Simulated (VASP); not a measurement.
A run of VASP 6.6.1:

Contents of INCAR:

```
ALGO = Normal
DIPOL = 0.5 0.5 0.392
EDIFF = 1E-6
ENCUT = 400
GGA = PE
GGA_COMPAT = F
IDIPOL = 3
ISIF = 2
ISMEAR = 0
IVDW = 12
LASPH = T
LCHARG = F
LDIPOL = T
LREAL = F
LWAVE = F
NBANDS = 26
NELM = 120
NELMDL = -8
PREC = Accurate
SIGMA = 0.05
```

File KPOINTS:

```
k-points
0
Gamma
  6 6 1
```

File POSCAR:

```
GaSb
1.0
    4.3491655207      0.0000000000      0.0000000000
   -2.1745827604      3.7664878262      0.0000000000
    0.0000000000      0.0000000000     18.9102906451
Ga Sb
2 2
Direct
    0.3333333333      0.6666666667      0.2752546442
    1.5555555556      0.7777777778      0.5452211623
    0.6666666667      0.3333333333      0.2379656709
    1.2222222222      1.1111111111      0.5079321890
```

Potentials or basis: VASP PAW PBE potentials, release 64 (Ga_d, Sb).

Run with:

```sh
$ cat potpaw_PBE.64/Ga_d/POTCAR potpaw_PBE.64/Sb/POTCAR > POTCAR
$ mpirun -np 1 vasp_std > vasp.out
```

Hardware: 1 thread of Intel Xeon 8481C, with other jobs on the host.

Problem. How long does it take, and how much memory?

Solution. Run time: 120 s on 1 thread of Intel Xeon 8481C (shared host), peak memory 0.32 GiB. Counts: scf iterations 23, k points 13.
